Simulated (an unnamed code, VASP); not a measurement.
**Two plane-wave programs on Ga2O3**

```
Ga O
1.0
     6.22710   -1.54165    0.00622
     6.22710    1.54165    0.00622
    -1.39798    0.00000    5.70894
Ga O
4 6
Direct
  0.34150 0.34150 0.68582
  0.65850 0.65850 0.31418
  0.91007 0.91007 0.20527
  0.08993 0.08993 0.79473
  0.50398 0.50398 0.74331
  0.49602 0.49602 0.25669
  0.82630 0.82630 0.43567
  0.17370 0.17370 0.56433
  0.16351 0.16351 0.10920
  0.83649 0.83649 0.89080
```

Alike in both runs: functional PBE; k mesh 10 × 10 × 6; occupations gaussian, width 0.02 eV; no spin polarisation.

The unnamed code relaxed the structure, and its values are those at the end. VASP's run is a single point on that final structure, the one shown.

|  | VASP | unnamed code |
| --- | --- | --- |
| version | VASP 6.6.1 | unnamed code |
| potentials or method | VASP PAW PBE potentials, release 64 (Ga_d, O) | scalar-relativistic, plane waves, PAW |
| plane-wave cutoff (eV) | 520 | 420 |
| valence electrons in the cell | 88 | 88 |

```tsv
	VASP	unnamed code	unnamed code less VASP
gap on the k mesh at the Fermi level (eV)	1.99	2.01	+0.017
least direct gap on the mesh (eV)	2.02	2.03	+0.015
pressure (GPa)	0.6	0.0	-0.56
rms of the force components (eV/Å)	0.008	0.001	-0.0075
```

With one functional, cell and mesh, what is left measures potentials, basis and numerics.

Run times:

|  | unnamed code | VASP |
| --- | --- | --- |
| wall time | 133 s | not given |
| run on | 8 threads | 1 core |
| processor | Intel Xeon at 2.5 GHz (Skylake/Cascade Lake) | virtual AMD Turin |
| launch command | `dft run input.yaml --threads 8 --pin off --max-ram 20480MiB --backend cpu --events-out ev --progress --plain --runs-dir out` | `mpirun -np 1 vasp_std > vasp.out` |

Each time is that of a single run on a shared host, so it is rough. The unnamed code's time covers its whole relaxation, of 9 steps. The unnamed code was a development build. These times show the scale of the cost.
